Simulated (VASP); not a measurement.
# B16H3N17 in VASP: a series of runs

The runs below take B16H3N17 through single point, with PBE.

Everything below comes from runs of VASP 6.6.1. Logs are shortened: lines on timing, memory, paths and dates and some standing lists are left out, and cuts for length are marked.

## Step 1: The cell of the first run

The cell holds a slab with vacuum, 36 atoms: a = 10.040 Å, b = 10.040 Å, c = 12.000 Å, α = 90.00°, β = 90.00°, γ = 120.00°.

## Step 2: Single point, PBE

Input file INCAR:

```
ALGO = Normal ; EDIFF = 1E-6
ENCUT = 520 ; GGA = PE
GGA_COMPAT = False ; ISIF = 2
ISMEAR = 0 ; LASPH = True
LCHARG = True ; LELF = True
LREAL = Auto ; LVHAR = True
LWAVE = False ; NBANDS = 92
NELM = 120 ; NELMDL = -8
PREC = Accurate ; SIGMA = 0.02
```

Input file KPOINTS:

```
k-points
0
Gamma
  1 1 1
```

Input file POSCAR:

```
B16H3N17
1.0
   10.0400000000      0.0000000000      0.0000000000
   -5.0200000000      8.6948950000      0.0000000000
    0.0000000000      0.0000000000     12.0000000000
B N H
16 17 3
Direct
   -0.0067368516     -0.0048330658      0.0622104167
   -0.0067833433      0.2451157835      0.0621382500
   -0.0067430338      0.4951017810      0.0622960833
   -0.0066853629      0.7451603498      0.0623300833
    0.2434470683     -0.0047972977      0.0622570833
    0.2432749228      0.2451239492      0.0622443333
    0.2432679731      0.4951560657      0.0623236667
    0.2434299720      0.7452539680      0.0624348333
    0.4933377767     -0.0047917772      0.0628300833
    0.4932171780      0.2449510891      0.0622587500
    0.4932243382      0.4951098317      0.0623449167
    0.4932178014      0.7452640889      0.0624095833
    0.7431220449     -0.0047879819      0.0619623333
    0.7431078815      0.2449223366      0.0619780833
    0.7432047352      0.4950357652      0.0622615833
    0.7432123834      0.7451675955      0.0622615833
    0.1599240397      0.0784709879      0.0622508333
    0.1599213638      0.3284680264      0.0622317500
    0.1599272321      0.5784692052      0.0623838333
    0.1599252698      0.8284694640      0.0624335000
    0.4099004691      0.0784722530      0.0618494167
    0.4099167901      0.3284584805      0.0623220000
    0.4099162267      0.5784707003      0.0623989167
    0.4099171691      0.8284630234      0.0622285000
    0.6599713714      0.0784861692      0.0612378333
    0.6599176403      0.3284577905      0.0621966667
    0.6599131357      0.5784617296      0.0623157500
    0.6599184056      0.8284710741      0.0622696667
    0.9099230704      0.0784706428      0.0620863333
    0.9099187986      0.3284617008      0.0621585833
    0.9099204949      0.5784623046      0.0622995000
    0.9099205115      0.8284683139      0.0622505000
    0.5199306475      1.0221405779      0.3654045833
    0.5606288684      0.9553073384      0.3979954167
    0.5873809962      1.1296221518      0.3978790833
    0.4130191343      0.9820119737      0.3989312500
```

Potentials or basis: VASP PAW PBE potentials, release 64 (B, N, H).

On the command line:

```bash
> cat potpaw_PBE.64/B/POTCAR potpaw_PBE.64/N/POTCAR potpaw_PBE.64/H/POTCAR > POTCAR
> mpirun -np 1 vasp_gam > vasp.out
```

OUTCAR:

```text
EDIFF = 1E-6
   ENCUT = 520
   GGA = PE
   ISIF = 2
   ISMEAR = 0
   LASPH = True
   LREAL = Auto
   NELM = 120
   NELMDL = -8
   PREC = Accurate

 ion  position               nearest neighbor table
   1  0.993  0.995  0.062-  29 1.45  17 1.45  32 1.45
   2  0.993  0.245  0.062-  30 1.45  29 1.45  18 1.45
   3  0.993  0.495  0.062-  30 1.45  19 1.45  31 1.45
   4  0.993  0.745  0.062-  20 1.45  31 1.45  32 1.45
   5  0.243  0.995  0.062-  21 1.45  20 1.45  17 1.45
   6  0.243  0.245  0.062-  22 1.45  17 1.45  18 1.45
[... 25 lines left out ...]
  32  0.910  0.828  0.062-   1 1.45   4 1.45  16 1.45
  33  0.520  0.022  0.365-  36 1.02  35 1.02  34 1.02
  34  0.561  0.955  0.398-  33 1.02
  35  0.587  0.130  0.398-  33 1.02
  36  0.413  0.982  0.399-  33 1.02

  LATTYP: Found a hexagonal cell.
 ALAT       =    10.0400000000
 C/A-ratio  =     1.1952191235

  Lattice vectors:

 A1 = (  10.0400000000,   0.0000000000,   0.0000000000)
 A2 = (  -5.0200000000,   8.6948950000,   0.0000000000)
 A3 = (   0.0000000000,   0.0000000000,  12.0000000000)

Analysis of symmetry for initial positions (statically):
=====================================================================
 Subroutine PRICEL returns:
 Original cell was already a primitive cell.

 Routine SETGRP: Setting up the symmetry group for a
 hexagonal supercell.

 Subroutine GETGRP returns: Found  1 space group operations
 (whereof  1 operations were pure point group operations)
 out of a pool of 24 trial point group operations.

The static configuration has the point symmetry C_1 .

Analysis of symmetry for dynamics (positions and initial velocities):
=====================================================================
 Subroutine PRICEL returns:
 Original cell was already a primitive cell.

 Routine SETGRP: Setting up the symmetry group for a
 hexagonal supercell.

 Subroutine GETGRP returns: Found  1 space group operations
 (whereof  1 operations were pure point group operations)
 out of a pool of 24 trial point group operations.

The dynamic configuration has the point symmetry C_1 .

 Subroutine INISYM returns: Found  1 space group operations
 (whereof  1 operations are pure point group operations),
 and found     1 'primitive' translations

----------------------------------------------------------------------------------------

                                     Primitive cell

  volume of cell :    1047.5609

  direct lattice vectors                    reciprocal lattice vectors
    10.040000000  0.000000000  0.000000000     0.099601594  0.057505007  0.000000000
    -5.020000000  8.694895000  0.000000000     0.000000000  0.115010014  0.000000000
     0.000000000  0.000000000 12.000000000     0.000000000  0.000000000  0.083333333

  length of vectors
    10.040000000 10.039999953 12.000000000     0.115010014  0.115010014  0.083333333

  position of ions in fractional coordinates (direct lattice)
     0.993263148  0.995166934  0.062210417
     0.993216657  0.245115783  0.062138250
     0.993256966  0.495101781  0.062296083
     0.993314637  0.745160350  0.062330083
     0.243447068  0.995202702  0.062257083
     0.243274923  0.245123949  0.062244333
[... 28 lines left out ...]
     0.587380996  0.129622152  0.397879083
     0.413019134  0.982011974  0.398931250

  ion indices of the primitive-cell ions
   primitive index   ion index
                 1           1
                 2           2
                 3           3
                 4           4
                 5           5
                 6           6
[... 28 lines left out ...]
                35          35
                36          36

----------------------------------------------------------------------------------------

 KPOINTS: k-points

Automatic generation of k-mesh.
 Grid dimensions read from file:
 generate k-points for:    1    1    1

 Generating k-lattice:

  Cartesian coordinates                     Fractional coordinates (reciprocal lattice)
     0.099601594  0.057505007  0.000000000     1.000000000  0.000000000  0.000000000
     0.000000000  0.115010014  0.000000000     0.000000000  1.000000000  0.000000000
     0.000000000  0.000000000  0.083333333     0.000000000  0.000000000  1.000000000

  Length of vectors
     0.115010014  0.115010014  0.083333333

  Shift w.r.t. Gamma in fractional coordinates (k-lattice)
     0.000000000  0.000000000  0.000000000

 Subroutine IBZKPT returns following result:
 ===========================================

 Found      1 irreducible k-points:

 Following reciprocal coordinates:
            Coordinates               Weight
  0.000000  0.000000  0.000000      1.000000
   k-points           NKPTS =      1   k-points in BZ     NKDIM =      1   number of bands    NBANDS=     92
   number of dos      NEDOS =    301   number of ions     NIONS =     36
   total plane-waves  NPLWV = 576000
   dimension x,y,z NGX =    80 NGY =   80 NGZ =   90
   dimension x,y,z NGXF=   160 NGYF=  160 NGZF=  180
   ions per type =              16  17   3
   NGX,Y,Z   is equivalent  to a cutoff of  13.25, 13.25, 12.47 a.u.
   NGXF,Y,Z  is equivalent  to a cutoff of  26.49, 26.49, 24.94 a.u.
 SYSTEM =  unknown system
   PREC   = accura    normal or accurate (medium, high low for compatibility)
   ISTART =      0    job   : 0-new  1-cont  2-samecut
   ICHARG =      2    charge: 1-file 2-atom 10-const
   ISPIN  =      1    spin polarized calculation?
   LNONCOLLINEAR =      F non collinear calculations
   LSORBIT =      F    spin-orbit coupling
   LASPH  =      T    aspherical Exc in radial PAW
   ENCUT  =  520.0 eV  38.22 Ry    6.18 a.u.  18.67 18.67 22.31*2*pi/ulx,y,z
   NELM   =    120;   NELMIN=  2; NELMDL= -8     # of ELM steps
   EDIFF  = 0.1E-05   stopping-criterion for ELM
   LREAL  =      T    real-space projection
   EDIFFG = 0.1E-04   stopping-criterion for IOM
   NSW    =      0    number of steps for IOM
[... 5 lines left out ...]
   TEBEG  =    0.0;   TEEND  =   0.0 temperature during run
   PSTRESS=    0.0 pullay stress
   NELECT =     136.0000    total number of electrons
   NUPDOWN=      -1.0000    fix difference up-down
   EMIN   =  10.00;   EMAX   =-10.00  energy-range for DOS
   EFERMI =   0.00;   METHOD = LEGACY
   ISMEAR =     0;   SIGMA  =   0.02  broadening in eV -4-tet -1-fermi 0-gaus
   EFERMI_NEDOS =   21; number of points for ismear=-14 and -15
   IALGO  =     38    algorithm
   IMIX   =      4    mixing-type and parameters
     AMIX     =   0.40;   BMIX     =  1.00
     AMIX_MAG =   1.60;   BMIX_MAG =  1.00
  volume/ion in A,a.u.               =      29.10       196.37
  Fermi-wavevector in a.u.,A,eV,Ry     =   0.828949  1.566487  9.349341  0.687157
  Thomas-Fermi vector in A             =   1.941413
   LORBIT       =      0    0 simple, 1 ext, 2 COOP (PROOUT), +10 PAW based schemes
   GGA     = PE    functional components
   LHFCALC =     F    Hartree Fock is set to
   AEXX    =    0.0000 exact exchange contribution
   IVDW    =     0    specifies the selected vdW correction
   LEPSILON=     F    determine dielectric tensor
   LRPA    =     F    only Hartree local field effects (RPA)
 non-spin polarized calculation
 Gauss-broadening in eV      SIGMA  =   0.02
  energy-cutoff  :      520.00
  volume of cell :     1047.56
 maximum number of plane-waves:     14138
 NGX is ok and might be reduce to    80
   NGX = 37   NGY = 37   NGZ = 45

 number of electron     135.9999994 magnetization

 Free energy of the ion-electron system (eV)
  ---------------------------------------------------
  ext. energy  EPLUGINS =         0.00000000
  ---------------------------------------------------
  free energy    TOTEN  =      -300.91184340 eV

  energy without entropy =     -300.91184340  energy(sigma->0) =     -300.91184340

 E-fermi :  -3.8397     XC(G=0):  -3.8572

 val. band max:       -3.9498207008   @ k =   0.0000   0.0000   0.0000
 cond. band min:       0.9657620314   @ k =   0.0000   0.0000   0.0000
 fundamental gap:      4.9155827322
 Fermi energy:        -3.8396749745

 k-point     1 :       0.0000    0.0000    0.0000
  band No.  band energies     occupation
      1     -20.9363      2.00000
      2     -19.8055      2.00000
      3     -19.7994      2.00000
      4     -19.7992      2.00000
      5     -19.7826      2.00000
      6     -19.7822      2.00000
[... 72 lines left out ...]
     79       2.4360      0.00000
     80       2.5398      0.00000
 [bands above 80 left out]

------------------------ aborting loop because EDIFF is reached ----------------------------------------

  FORCE on cell =-STRESS in cart. coord.  units (eV):
  Direction    XX          YY          ZZ          XY          YZ          ZX
  --------------------------------------------------------------------------------------
  -------------------------------------------------------------------------------------
  Total        1.5604073      1.5619468     -0.4096432      0.0226364     -0.0132462     -0.0130566
  in kB        2.3865429      2.3888976     -0.6265231      0.0346208     -0.0202592     -0.0199693
  external PRESSURE =       1.3829725 kB  Pullay stress =       0.0000000 kB

 VOLUME and BASIS-vectors are now :
 -----------------------------------------------------------------------------
  energy-cutoff  :      520.00
  volume of cell :     1047.56
      direct lattice vectors                 reciprocal lattice vectors
    10.040000000  0.000000000  0.000000000     0.099601594  0.057505007  0.000000000
    -5.020000000  8.694895000  0.000000000     0.000000000  0.115010014  0.000000000
     0.000000000  0.000000000 12.000000000     0.000000000  0.000000000  0.083333333

 POSITION                                       TOTAL-FORCE (eV/Angst)
 -----------------------------------------------------------------------------------
      4.97662      8.65287      0.74653         0.000127      0.002649     -0.002115
      8.74141      2.13126      0.74566         0.000509      0.001010     -0.000925
      7.48689      4.30486      0.74755         0.001268      0.000091     -0.002278
      6.23217      6.47909      0.74796         0.001072      0.001347     -0.002025
     -2.55171      8.65318      0.74708         0.000659      0.000884      0.002381
      1.21196      2.13133      0.74693        -0.001544      0.000164      0.001754
[... 28 lines left out ...]
      5.24660      1.12705      4.77455        -0.001937      0.009515     -0.022565
     -0.78299      8.53849      4.78717        -0.012335     -0.003050     -0.017824
 -----------------------------------------------------------------------------------
    total drift:                               -0.012946     -0.003418      0.001469

  FREE ENERGIE OF THE ION-ELECTRON SYSTEM (eV)
  ---------------------------------------------------
  free  energy   TOTEN  =      -300.9118434011 eV

  energy  without entropy=     -300.9118434011  energy(sigma->0) =     -300.91184340
```

Wall time 10 min (1 thread of Intel Xeon 8259CL, shared host); peak memory 1 GiB.

Results:

* Free energy: -300.9118 eV
* Largest force: 0.060 eV/Å
* Band gap on the k mesh: 4.92 eV

Forces on the atoms (eV/Å):
```
B    0.000  0.003 -0.002
B    0.001  0.001 -0.001
B    0.001  0.000 -0.002
B    0.001  0.001 -0.002
B    0.001  0.001  0.002
B   -0.002  0.000  0.002
B   -0.001 -0.001  0.002
B   -0.001  0.001  0.003
B   -0.005  0.000 -0.002
B   -0.003 -0.002 -0.001
B   -0.004 -0.001 -0.001
B   -0.004 -0.001 -0.003
B   -0.001  0.001  0.001
B    0.000  0.000  0.003
B   -0.001 -0.001  0.000
B   -0.002  0.000  0.001
N    0.001 -0.001  0.001
N    0.001  0.000  0.001
N    0.000  0.001  0.001
N    0.000 -0.001 -0.001
N    0.002  0.001 -0.005
N    0.003  0.001  0.001
N    0.003  0.001  0.002
N    0.003  0.000 -0.003
N    0.002  0.000 -0.001
N    0.002  0.001 -0.001
N    0.003  0.001  0.002
N    0.002  0.000  0.001
N    0.000 -0.001  0.002
N   -0.001  0.000  0.001
N    0.000  0.000  0.003
N    0.000 -0.002  0.003
N    0.009 -0.004  0.060
H    0.005 -0.005 -0.024
H   -0.002  0.010 -0.023
H   -0.012 -0.003 -0.018
```

Caveat: the k points lie up to 0.72 Å⁻¹ apart; there is no dipole correction, which matters where the two faces differ.

## Step 3: Single point, PBE

Input file INCAR:

```
SYSTEM = B16H3N17
ALGO = Normal
EDIFF = 1E-6
ENCUT = 520
GGA = PE
GGA_COMPAT = .False.
ISIF = 2
ISMEAR = 0
LASPH = .True.
LCHARG = .False.
LREAL = Auto
LWAVE = .False.
NBANDS = 92
NELM = 120
NELMDL = -8
PREC = Accurate
SIGMA = 0.02
```

Input file KPOINTS:

```
k-points
0
Gamma
  1 1 1
  0 0 0
```

Input file POSCAR:

```
B16H3N17
1.0
   10.0400000000      0.0000000000      0.0000000000
   -5.0200000000      8.6948950000      0.0000000000
    0.0000000000      0.0000000000     12.0000000000
B N H
16 17 3
Direct
   -0.0073660044     -0.0051128852      0.0614907500
   -0.0074198561      0.2448435548      0.0615934167
   -0.0073974254      0.4947975795      0.0617445833
   -0.0073357930      0.7448572984      0.0616338333
    0.2428225798     -0.0050610157      0.0615425000
    0.2426591272      0.2448517205      0.0616030000
    0.2426313447      0.4948612950      0.0617882500
    0.2427533558      0.7449443610      0.0620059167
    0.4927248171     -0.0049882143      0.0622406667
    0.4926192584      0.2446825407      0.0616814167
    0.4926001691      0.4948085055      0.0617172500
    0.4926038139      0.7449504566      0.0619484167
    0.7425117747     -0.0050565303      0.0614673333
    0.7424623947      0.2446648292      0.0616780833
    0.7425579961      0.4947171875      0.0616292500
    0.7425863208      0.7448632790      0.0616115833
    0.1592926875      0.0781895584      0.0615395000
    0.1592937893      0.3281879770      0.0616385833
    0.1592988905      0.5781866256      0.0618723333
    0.1592949926      0.8281840091      0.0618087500
    0.4092565145      0.0781833478      0.0610572500
    0.4092919950      0.3281738307      0.0617134167
    0.4092889766      0.5781873157      0.0618452500
    0.4093046012      0.8282070111      0.0620910833
    0.6593307794      0.0781842679      0.0608876667
    0.6592902537      0.3281783161      0.0615403333
    0.6592856627      0.5781765047      0.0616698333
    0.6592899283      0.8281842391      0.0617199167
    0.9092972538      0.0781893283      0.0614803333
    0.9092823604      0.3281734857      0.0617107500
    0.9092915238      0.5781762747      0.0616955833
    0.9092916133      0.8281826290      0.0615515000
    0.5280109118      1.0676096721      0.3700521667
    0.5645376721      0.9986532327      0.4050623333
    0.5911753095      1.1729308980      0.4067927500
    0.4174076170      1.0256210109      0.3965599167
```

Potentials or basis: VASP PAW PBE potentials, release 64 (B, N, H).

On the command line:

```bash
> cat potpaw_PBE.64/B/POTCAR potpaw_PBE.64/N/POTCAR potpaw_PBE.64/H/POTCAR > POTCAR
> mpirun -np 1 vasp_gam > vasp.out
```

Run time: 10 min. Hardware: 1 thread of Intel Xeon 8259CL, shared host; peak memory 1 GiB.

The run converged. Its results:

- Free energy: -300.9104 eV
- Largest force: 0.058 eV/Å
- Band gap on the k mesh: 4.91 eV

Forces in eV/Å, atoms in the order of the input:
```
B    0.000  0.002  0.005
B    0.001  0.000  0.002
B    0.002  0.000  0.004
B    0.001  0.001  0.006
B    0.001  0.001 -0.003
B   -0.001  0.000  0.002
B    0.000  0.000  0.001
B    0.002  0.000 -0.002
B    0.000  0.000 -0.007
B    0.000 -0.001 -0.001
B   -0.002 -0.001  0.004
B   -0.001  0.000  0.002
B   -0.001  0.000 -0.003
B    0.000 -0.001 -0.006
B    0.000  0.000  0.002
B   -0.001  0.001  0.003
N    0.000 -0.001  0.000
N    0.000  0.000  0.000
N   -0.001  0.001  0.001
N   -0.001  0.000  0.000
N    0.000  0.001 -0.002
N    0.001  0.001  0.000
N    0.001  0.001  0.000
N    0.000  0.000 -0.001
N    0.001  0.000  0.000
N    0.000  0.001  0.001
N    0.001  0.000 -0.001
N    0.001  0.000  0.000
N    0.000 -0.001  0.000
N   -0.002  0.000  0.001
N   -0.001  0.000 -0.002
N    0.000 -0.001 -0.002
N    0.002 -0.005  0.058
H    0.007 -0.004 -0.021
H    0.002  0.010 -0.022
H   -0.011 -0.004 -0.020
```

Levels at points of the mesh, in eV from the valence-band top:
```csv
k point,band 65,band 66,band 67,band 68,band 69,band 70,band 71,band 72
"(0.00, 0.00, 0.00)",-0.27,-0.27,-0.26,0.00,4.91,5.42,5.42,5.42
```

Caveat: the k points lie up to 0.72 Å⁻¹ apart; there is no dipole correction, which matters where the two faces differ.

(Continued in part 2 of 2.)
